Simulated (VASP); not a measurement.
# CaLu2Pd3C3 (P-62m) in VASP: single point with PBE

Aim: the single point of CaLu2Pd3C3 with PBE.

Everything below comes from runs of VASP 6.6.1. Logs are shortened: lines on timing, memory, paths and dates and some standing lists are left out, and cuts for length are marked.

## 1. The cell of the first run

The structure is hexagonal, space group P-62m (No. 189). Conventional cell: a = 5.579 Å, b = 5.579 Å, c = 5.109 Å, α = 90.00°, β = 90.00°, γ = 120.00°. Within 3.6 Å of Ca (site symmetry -62m) lie 6 C at 2.70 Å and 6 Pd at 2.72 to 2.85 Å. Within 3.4 Å of Lu (site symmetry -6) lie 6 C at 2.51 to 3.33 Å and 6 Pd at 3.02 Å and 3 Lu at 3.22 Å. Pd (site symmetry m2m) has 2 Ca at 2.72 to 2.85 Å and 4 Pd at 2.79 Å and 4 Lu at 3.02 Å and 6 C at 3.16 to 3.60 Å within 3.6 Å. Within 2.0 Å of C (site symmetry m2m) lie 2 C at 1.49 Å.

## 2. Single point, PBE

INCAR reads:

```
SYSTEM = CaLu2Pd3C3
ALGO = Normal
EDIFF = 1E-7
ENCUT = 520
GGA = PE
ISIF = 2
ISMEAR = 0
LASPH = .True.
LCHARG = .False.
LREAL = .False.
LWAVE = .False.
NBANDS = 61
NELM = 100
PREC = Accurate
SIGMA = 0.1
```

KPOINTS reads:

```
k-points
0
Gamma
  6 6 6
  0 0 0
```

POSCAR reads:

```
CaLu2Pd3C3
1.0
    5.5793769700      0.0000000000      0.0000000000
   -2.7896884850      4.8318821933      0.0000000000
    0.0000000000      0.0000000000      5.1090017224
Ca Lu Pd C
1 2 3 3
Direct
    0.0000000000      0.0000000000      0.0000000000
    0.3333333333      0.6666666667      0.5000000000
    0.6666666667      0.3333333333      0.5000000000
    0.4883498108      0.0000000000      0.0000000000
    0.5116501892      0.5116501892      0.0000000000
    0.0000000000      0.4883498108      0.0000000000
    0.1543367780      0.0000000000      0.5000000000
    0.8456632220      0.8456632220      0.5000000000
    0.0000000000      0.1543367780      0.5000000000
```

Potentials or basis: VASP PAW PBE potentials, release 64 (Ca_sv, Lu, Pd, C).

Run with:

```bash
$ cat potpaw_PBE.64/Ca_sv/POTCAR potpaw_PBE.64/Lu/POTCAR potpaw_PBE.64/Pd/POTCAR potpaw_PBE.64/C/POTCAR > POTCAR
$ mpirun -np 1 vasp_std > vasp.out
```

OUTCAR:

```text
SYSTEM = CaLu2Pd3C3
   EDIFF = 1E-7
   ENCUT = 520
   GGA = PE
   ISIF = 2
   ISMEAR = 0
   LASPH = .True.
   LREAL = .False.
   NELM = 100
   PREC = Accurate

 ion  position               nearest neighbor table
   1  0.000  0.000  0.000-   5 2.72   6 2.72   4 2.72   5 2.85   6 2.85   4 2.85
   2  0.333  0.667  0.500-   7 2.51   9 2.51   8 2.51   4 3.02   4 3.02   6 3.02   6 3.02   5 3.02
                             5 3.02   3 3.22   3 3.22   3 3.22
   3  0.667  0.333  0.500-   9 2.51   7 2.51   8 2.51   6 3.02   6 3.02   4 3.02   4 3.02   5 3.02
                             5 3.02   2 3.22   2 3.22   2 3.22
   4  0.488  0.000  0.000-   1 2.72   5 2.79   6 2.79   5 2.79   6 2.79   1 2.85   2 3.02   2 3.02
                             3 3.02   3 3.02
   5  0.512  0.512  0.000-   1 2.72   4 2.79   4 2.79   6 2.79   6 2.79   1 2.85   3 3.02   3 3.02
                             2 3.02   2 3.02
   6  0.000  0.488  0.000-   1 2.72   4 2.79   4 2.79   5 2.79   5 2.79   1 2.85   3 3.02   3 3.02
                             2 3.02   2 3.02
   7  0.154  0.000  0.500-   8 1.49   9 1.49   2 2.51   3 2.51
   8  0.846  0.846  0.500-   9 1.49   7 1.49   3 2.51   2 2.51
   9  0.000  0.154  0.500-   8 1.49   7 1.49   3 2.51   2 2.51

  LATTYP: Found a hexagonal cell.
 ALAT       =     5.5793769700
 C/A-ratio  =     0.9156939475

  Lattice vectors:

 A1 = (   5.5793769700,   0.0000000000,   0.0000000000)
 A2 = (  -2.7896884850,   4.8318821933,   0.0000000000)
 A3 = (   0.0000000000,   0.0000000000,   5.1090017224)

Analysis of symmetry for initial positions (statically):
=====================================================================
 Subroutine PRICEL returns:
 Original cell was already a primitive cell.

 Routine SETGRP: Setting up the symmetry group for a
 hexagonal supercell.

 Subroutine GETGRP returns: Found 12 space group operations
 (whereof 12 operations were pure point group operations)
 out of a pool of 24 trial point group operations.

The static configuration has the point symmetry D_3h.

Analysis of symmetry for dynamics (positions and initial velocities):
=====================================================================
 Subroutine PRICEL returns:
 Original cell was already a primitive cell.

 Routine SETGRP: Setting up the symmetry group for a
 hexagonal supercell.

 Subroutine GETGRP returns: Found 12 space group operations
 (whereof 12 operations were pure point group operations)
 out of a pool of 24 trial point group operations.
[... 122 lines left out ...]
   ISYM   =      2    0-nonsym 1-usesym 2-fastsym
   POTIM  = 0.5000    time-step for ionic-motion
   TEBEG  =    0.0;   TEEND  =   0.0 temperature during run
   PSTRESS=    0.0 pullay stress
   NELECT =     102.0000    total number of electrons
   NUPDOWN=      -1.0000    fix difference up-down
   EMIN   =  10.00;   EMAX   =-10.00  energy-range for DOS
   EFERMI =   0.00;   METHOD = LEGACY
   ISMEAR =     0;   SIGMA  =   0.10  broadening in eV -4-tet -1-fermi 0-gaus
   EFERMI_NEDOS =   21; number of points for ismear=-14 and -15
   IALGO  =     38    algorithm
   IMIX   =      4    mixing-type and parameters
     AMIX     =   0.40;   BMIX     =  1.00
     AMIX_MAG =   1.60;   BMIX_MAG =  1.00
  volume/ion in A,a.u.               =      15.30       103.27
  Fermi-wavevector in a.u.,A,eV,Ry     =   1.481138  2.798945 29.848050  2.193770
  Thomas-Fermi vector in A             =   2.595085
   LORBIT       =      0    0 simple, 1 ext, 2 COOP (PROOUT), +10 PAW based schemes
   GGA     = PE    functional components
   LHFCALC =     F    Hartree Fock is set to
   AEXX    =    0.0000 exact exchange contribution
   IVDW    =     0    specifies the selected vdW correction
   LEPSILON=     F    determine dielectric tensor
   LRPA    =     F    only Hartree local field effects (RPA)
 non-spin polarized calculation
 Gauss-broadening in eV      SIGMA  =   0.10
  energy-cutoff  :      520.00
  volume of cell :      137.73
 maximum number of plane-waves:      3726
 NGX is ok and might be reduce to    42

 number of electron     102.0000056 magnetization

 Free energy of the ion-electron system (eV)
  ---------------------------------------------------
  ext. energy  EPLUGINS =         0.00000000
  ---------------------------------------------------
  free energy    TOTEN  =       -55.05617132 eV

  energy without entropy =      -55.02465595  energy(sigma->0) =      -55.04041364

 E-fermi :   6.1484     XC(G=0): -11.8452

 val. band max:        6.1264498526   @ k =   0.3333   0.1667   0.3333
 cond. band min:       6.1559484771   @ k =   0.1667  -0.0000   0.1667
 fundamental gap:      0.0294986245
 Fermi energy:         6.1484277007

 k-point     1 :       0.0000    0.0000    0.0000
  band No.  band energies     occupation
      1     -50.2346      2.00000
      2     -50.1962      2.00000
      3     -33.5738      2.00000
      4     -21.1734      2.00000
      5     -21.1734      2.00000
      6     -20.8341      2.00000
[... 1525 lines left out ...]
     60      10.1864      0.00000
     61      10.4445      0.00000

 [... further k-points ...]

------------------------ aborting loop because EDIFF is reached ----------------------------------------

  FORCE on cell =-STRESS in cart. coord.  units (eV):
  Direction    XX          YY          ZZ          XY          YZ          ZX
  --------------------------------------------------------------------------------------
  -------------------------------------------------------------------------------------
  Total        0.3866029      0.3866029      0.2651296      0.0000000     -0.0000000      0.0000000
  in kB        4.4971529      4.4971529      3.0841160      0.0000000     -0.0000000      0.0000000
  external PRESSURE =       4.0261406 kB  Pullay stress =       0.0000000 kB

 VOLUME and BASIS-vectors are now :
 -----------------------------------------------------------------------------
  energy-cutoff  :      520.00
  volume of cell :      137.73
      direct lattice vectors                 reciprocal lattice vectors
     5.579376970  0.000000000  0.000000000     0.179231481  0.103479344  0.000000000
    -2.789688485  4.831882193  0.000000000     0.000000000  0.206958688  0.000000000
     0.000000000  0.000000000  5.109001722     0.000000000  0.000000000  0.195732954

 POSITION                                       TOTAL-FORCE (eV/Angst)
 -----------------------------------------------------------------------------------
      0.00000      0.00000      0.00000        -0.000000     -0.000000     -0.000000
     -0.00000      3.22125      2.55450        -0.000000      0.000000     -0.000000
      2.78969      1.61063      2.55450        -0.000000     -0.000000     -0.000000
      2.72469      0.00000      0.00000         0.007009      0.000000      0.000000
      1.42734      2.47223      0.00000        -0.003504     -0.006070     -0.000000
     -1.36234      2.35965      0.00000        -0.003504      0.006070     -0.000000
      0.86110      0.00000      2.55450         0.088333     -0.000000     -0.000000
      2.35914      4.08615      2.55450        -0.044166     -0.076499     -0.000000
     -0.43055      0.74574      2.55450        -0.044166      0.076499      0.000000
 -----------------------------------------------------------------------------------
    total drift:                                0.000000      0.000001     -0.000000

  FREE ENERGIE OF THE ION-ELECTRON SYSTEM (eV)
  ---------------------------------------------------
  free  energy   TOTEN  =       -55.0561713202 eV

  energy  without entropy=      -55.0246559531  energy(sigma->0) =      -55.04041364
```

Wall time 4.2 min (1 thread of AMD EPYC 7R13 (Zen 3), shared host); peak memory 0.37 GiB.

Results:

- Free energy: -55.0562 eV
- Pressure: 0.4 GPa
- Largest force: 0.088 eV/Å
- Band gap on the k mesh: zero (bands 51 and 52 overlap by 0.82 eV)

Forces on the atoms (eV/Å):
```
Ca   0.000  0.000  0.000
Lu   0.000  0.000  0.000
Lu   0.000  0.000  0.000
Pd   0.007  0.000  0.000
Pd  -0.004 -0.006  0.000
Pd  -0.004  0.006  0.000
C    0.088  0.000  0.000
C   -0.044 -0.076  0.000
C   -0.044  0.076  0.000
```

Stress tensor (GPa, compression positive):
```
0.45 0.00 0.00
0.00 0.45 0.00
0.00 0.00 0.31
```

Levels at points of the mesh, in eV from the Fermi level:
```csv
k point,band 49,band 50,band 51,band 52,band 53,band 54
"(0.00, 0.00, 0.00)",-0.57,-0.14,0.13,0.13,1.51,1.51
"(0.50, 0.00, 0.00)",-1.63,-1.49,-0.95,-0.16,1.32,1.61
"(0.00, 0.00, 0.50)",-0.36,-0.36,-0.31,0.20,1.44,1.44
"(0.50, 0.00, 0.50)",-1.60,-1.57,0.31,0.56,0.74,1.30
```

Caveat: spin-orbit coupling is left out, which moves the levels of the heavy elements.

The gap in the log of VASP goes by the Fermi energy; the results here count the filled bands.